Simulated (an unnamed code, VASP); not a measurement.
# BeBr2: VASP beside the unnamed code

```
Be Br
1.0
     0.00000    3.10778    3.23828
     3.10778    0.00000    3.23828
     3.10778    3.10778    0.00000
Be Br
1 2
Direct
  0.00000 0.00000 0.00000
  0.25000 0.25000 0.25000
  0.75000 0.75000 0.75000
```

Change from the starting cell: biaxial xy strain -4.0%.

Alike in both runs: task single point; functional r2SCAN; k mesh 8 × 8 × 8; no spin polarisation.

|  | VASP | unnamed code |
| --- | --- | --- |
| version | VASP 6.6.1 | unnamed code |
| potentials or method | VASP PAW PBE potentials, release 64 (Be, Br) | plane waves, PAW |
| plane-wave cutoff (eV) | 520 | 500 |
| occupations | gaussian, width 0.01 eV | fixed |
| valence electrons in the cell | 16 | 16 |

```tsv
	VASP	unnamed code	unnamed code less VASP
gap on the k mesh at the Fermi level (eV)	0.83	0.82	-0.011
pressure (GPa)	5.2	5.2	+0.05
traceless stress, the component that is largest in VASP (GPa)	-6.35	-6.36	-0.011
```

VASP's potentials were made for PBE, not for r2SCAN.

Cost of the runs:

|  | VASP | unnamed code |
| --- | --- | --- |
| wall time | not given | 5.9 s |
| run on | 1 core | 4 threads |
| processor | AMD EPYC 9R45 (Zen 5) | not recorded |
| launch command | `mpirun -np 1 vasp_std > vasp.out` | `dft run input.yaml --threads 4 --pin off --max-ram 3686MiB --backend cpu --events-out ev --progress --plain --runs-dir out` |

Each time is that of a single run on a shared host, so it is rough. A time includes anything else that the run computed. The unnamed code was a development build.
